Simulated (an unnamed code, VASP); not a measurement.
BN: VASP beside the unnamed code

```
CELL_PARAMETERS angstrom
2.39703 0.00000 0.00000
-1.19851 2.15498 0.00000
0.00000 0.00000 6.49527
ATOMIC_POSITIONS crystal
B 0.32755 0.65510 0.25000
B 0.67245 0.34490 0.75000
N 0.34221 0.68442 0.75000
N 0.65779 0.31558 0.25000
```

Change from the starting cell: normal strain along x -0.0367, normal strain along z +0.0000.

Alike in both runs: functional LDA; k mesh 12 × 12 × 4; occupations gaussian, width 0.05 eV; no spin polarisation.

The unnamed code relaxed the structure, and its values are those at the end. VASP's run is a single point on that final structure, the one shown.

```csv
,VASP,unnamed code
version,VASP 6.6.1,unnamed code
potentials or method,"VASP PAW LDA potentials, release 64 (B, N), cutoff 520 eV","scalar-relativistic, plane waves, PAW"
valence electrons in the cell,16,16
```

The unnamed code gave:

| Property | Result |
| --- | --- |
| gap on the k mesh at the Fermi level (eV) | 3.97 |
| least direct gap on the mesh (eV) | 4.58 |
| pressure (GPa) | 15.5 |

Q: Which values does VASP return?

A: gap on the k mesh at the Fermi level (eV): 3.95; least direct gap on the mesh (eV): 4.56; pressure (GPa): 16.1.

LDA's correlation is that of Perdew and Zunger in VASP and of Perdew and Wang (1992) in the unnamed code. The unnamed code's warnings: stress scf threshold loose.

Time and hardware:

|  | VASP | unnamed code |
| --- | --- | --- |
| wall time | not given | 8.6 s |
| run on | 1 core | 1 thread |
| processor | Intel Xeon Platinum 8559C (Emerald Rapids) | Intel Xeon 6975P-C (Granite Rapids) |
| launch command | `mpirun -np 1 vasp_std > vasp.out` | `dft run input.yaml --threads 1 --pin off --max-ram 2048MiB --backend cpu --events-out ev --progress --plain --runs-dir out` |

Each time is that of a single run on a host shared with other jobs, which can slow it. The unnamed code's time covers its whole relaxation, of 4 steps. The unnamed code was a development build. These times show the scale of the cost.
